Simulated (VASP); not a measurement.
# YbB2: single point with PBE

Crystal: YbB2.

```
CELL_PARAMETERS angstrom
3.25030 0.00000 0.00000
-1.62515 2.81484 0.00000
0.00000 0.00000 3.73150
ATOMIC_POSITIONS crystal
Yb 0.00000 0.00000 0.00000
B 0.66667 0.33333 0.50000
B 0.33333 0.66667 0.50000
```

| Item | Value |
| --- | --- |
| Program | VASP 6.6.1 |
| Task | single point |
| Functional | PBE |
| Potentials or basis | VASP PAW PBE potentials, release 64 (Yb, B) |
| Cutoff | 520 eV |
| k mesh | 8 × 8 × 7 |
| Occupations | methfessel-paxton, width 0.1 eV |
| Spin | collinear spin, ferromagnetic start |
| Starting moments | [1.0, 0.0, 0.0] μB |

The pressure is 3.0 GPa and the net moment is -0.08 μB per cell. The site moments are Yb -0.07; B -0.00 μB. The valence electrons inside the program's atomic spheres are Yb 22.38; B 1.83.

Stress tensor (GPa, compression positive):
```
0.24 0.00 0.00
0.00 0.24 0.00
0.00 0.00 8.64
```

Levels at points of the mesh, in eV from the Fermi level:
Spin up:
| k point | band 13 | band 14 | band 15 | band 16 | band 17 | band 18 |
| --- | --- | --- | --- | --- | --- | --- |
| (0.00, 0.00, 0.00) | -0.35 | -0.28 | -0.17 | 0.19 | 6.17 | 6.69 |
| (0.50, 0.00, 0.00) | -0.28 | -0.24 | 0.08 | 0.11 | 3.74 | 5.95 |
Spin down:
| k point | band 13 | band 14 | band 15 | band 16 | band 17 | band 18 |
| --- | --- | --- | --- | --- | --- | --- |
| (0.00, 0.00, 0.00) | -0.42 | -0.33 | -0.17 | 0.16 | 6.16 | 6.68 |
| (0.50, 0.00, 0.00) | -0.35 | -0.28 | 0.05 | 0.08 | 3.73 | 5.95 |

It took 91 s on 1 thread of Intel(R) Xeon(R) 6975P-C (Granite Rapids), with other jobs on the host, peak memory 0.21 GiB.

Caveat: the stress differs along the axes, from 0 to 9 GPa; spin-orbit coupling is left out, which moves the levels of the heavy elements. The state reached can hang on the start; a lower one may exist.
